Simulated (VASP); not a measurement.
# Si: single point with PBE

Crystal: Si.

```xyz
4
Lattice="3.8676 0.0000 0.0000 0.0000 5.4697 0.0000 0.0000 0.0000 3.8676" Properties=species:S:1:pos:R:3 pbc="T T T"
Si    0.0000    0.0000    0.0000
Si    1.9338    1.3674    0.0000
Si    1.9338    2.7348    1.9338
Si    0.0000    4.1022    1.9338
```

```
Program                : VASP 6.6.1
Task                   : single point
Functional             : PBE
Potentials or basis    : VASP PAW PBE potentials, release 64 (Si)
Cutoff                 : 500 eV
k mesh                 : 8 × 6 × 8
Occupations            : gaussian, width 0.02 eV
Spin                   : no spin polarisation
Dipole correction      : no
Further INCAR settings : ALGO = Normal; EDIFF = 1e-06; NBANDS = 16
```

```
Pressure               : 0.0 GPa
Band gap on the k mesh : 0.61 eV
```

Levels at points of the mesh, in eV from the valence-band top:
| k point | band 4 | band 5 | band 6 | band 7 | band 8 | band 9 | band 10 | band 11 | band 12 | band 13 |
| --- | --- | --- | --- | --- | --- | --- | --- | --- | --- | --- |
| (0.00, 0.00, 0.00) | -2.79 | -2.79 | 0.00 | 0.00 | 0.00 | 0.75 | 0.75 | 2.56 | 2.56 | 2.56 |
| (0.50, 0.00, 0.00) | -5.44 | -3.67 | -3.67 | -1.30 | -1.30 | 2.44 | 2.44 | 4.75 | 4.75 | 5.08 |
| (0.00, 0.50, 0.00) | -3.52 | -1.85 | -1.85 | -1.85 | -1.85 | 1.15 | 1.15 | 3.14 | 3.14 | 5.69 |
| (0.50, 0.50, 0.00) | -6.87 | -1.18 | -1.18 | -1.18 | -1.18 | 1.46 | 1.46 | 3.35 | 3.35 | 3.35 |
| (0.50, 0.00, 0.50) | -7.74 | -2.79 | -2.79 | -2.79 | -2.79 | 0.75 | 0.75 | 0.75 | 0.75 | 9.93 |
| (0.50, 0.50, 0.50) | -7.59 | -3.76 | -3.76 | -3.76 | -3.76 | 4.27 | 4.27 | 4.27 | 4.27 | 4.93 |

Wall time 31 s on 1 thread of Intel Xeon 8481C (shared host), peak memory 0.2 GiB.

A k mesh can miss the band edges.
